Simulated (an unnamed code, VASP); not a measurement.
# One calculation of Cu3N, two programs

```
Cu N
1.0
     3.78145    0.00000    0.00000
     0.00000    3.78145    0.00000
     0.00000    0.00000    3.78145
Cu N
3 1
Direct
  0.00000 0.00000 0.50000
  0.00000 0.50000 0.00000
  0.50000 0.00000 0.00000
  0.00000 0.00000 0.00000
```

Change from the starting cell: volume scaled by 0.98.

Alike in both runs: task single point; functional PBEsol; k mesh 7 × 7 × 7; occupations fermi-dirac, width 0.05 eV; no spin polarisation.

```csv
,VASP,unnamed code
version,VASP 6.6.1,unnamed code
potentials or method,"VASP PAW PBE potentials, release 64 (Cu, N), cutoff 600 eV","all-electron LAPW, scalar-relativistic"
```

```tsv
	VASP	unnamed code	unnamed code less VASP
gap on the k mesh at the Fermi level (eV)	0.92	0.90	-0.019
least direct gap on the mesh (eV)	1.31	1.28	-0.030
pressure (GPa)	-1.0	-1.8	-0.77
```

VASP's potentials were made for PBE, not for PBEsol. The unnamed code ran all-electron here, and VASP with PAW potentials.

Run times:

- unnamed code: 11 s of wall time on 2 threads of an AMD EPYC 7R13 (Zen 3), started by `dft run input.yaml --threads 2 --pin off --max-ram 8192MiB --backend cpu --events-out ev --progress --plain --runs-dir out`.

Each time is that of a single run on a host shared with other jobs, which can slow it. A time includes anything else that the run computed. The unnamed code was a development build. These times show the scale of the cost.
